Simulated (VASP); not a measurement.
Hg, 4 atoms in the cell. Symmetry: P6_3/mmc, No. 194, hexagonal system. The conventional cell has a = 5.391 Å, b = 5.391 Å, c = 17.340 Å, α = 90.00°, β = 90.00°, γ = 120.00°. 

- Program: VASP 6.6.1
- Task: single point
- Functional: revPBE
- Potentials or basis: VASP PAW PBE potentials, release 64 (Hg)
- Cutoff: 520 eV
- k mesh: 8 × 8 × 2
- Occupations: fermi-dirac, width 0.1 eV
- Spin: no spin polarisation
- Dipole correction: no
- Further INCAR settings: ALGO = Normal; EDIFF = 1e-06; NBANDS = 32

Potentials or basis: VASP PAW PBE potentials, release 64 (Hg).

The run is started by

```bash
$ cat potpaw_PBE.64/Hg/POTCAR > POTCAR
$ mpirun -np 1 vasp_std > vasp.out
```

Hardware: 1 thread of Intel(R) Xeon(R) 6975P-C (Granite Rapids) (shared host).

Q: How long does it take, and how much memory?

A: Wall time 120 s on 1 thread of Intel(R) Xeon(R) 6975P-C (Granite Rapids) (shared host), peak memory 0.57 GiB. Counts: scf iterations 11, k points 20.
